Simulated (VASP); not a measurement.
Runs of VASP 6.6.1 on TiO2. The structure is that of space group I4_1/amd (No. 141), or close to it. The cells are those of the table. 

| cell | gap on the mesh (eV) | pressure (GPa) | largest force (eV/Å) |
| --- | --- | --- | --- |
| a = 3.739, b = 3.739, c = 5.292 Å, angles 110.7, 110.7, 90.0°, 6 atoms | 2.13 | 9.4 | 0.76 |
| a = 3.739, b = 3.739, c = 5.230 Å, angles 110.9, 110.9, 90.0°, 6 atoms | 2.14 | 14.5 | 1.24 |
| a = 3.739, b = 3.739, c = 5.479 Å, angles 109.9, 109.9, 90.0°, 6 atoms | (a) | (b) | 0.24 |
| a = 3.739, b = 3.739, c = 5.542 Å, angles 109.7, 109.7, 90.0°, 6 atoms | 2.07 | -5.5 | 0.47 |

Alike in all rows: task single point; level LDA; potentials or basis VASP PAW LDA potentials, release 64 (Ti_sv, O); no spin polarisation; k mesh 8 × 8 × 6; cutoff (eV) 600; smearing gaussian 0.05 eV.

Problem. Fill in the values left out.

Solution. (a) 2.09; (b) -2.4.

Caveats: the stress differs along the axes, from 6 to 17 GPa (at least some runs); the stress differs along the axes, from 8 to 27 GPa (at least some runs); forces of over 1 eV/Å act on the atoms, so gaps and moduli don't describe the material at rest (at least some runs); the stress differs along the axes, from -10 to -3 GPa (at least some runs).

A k mesh can miss the band edges.

Cost: 4 timed runs behind this (LDA single point; inputs of 6 atoms) took 6.2 to 9.2 min of wall time each, on one MPI rank of virtual AMD Turin. Launch command: `mpirun -np 1 vasp_std > vasp.out`. The hosts were shared with other jobs.
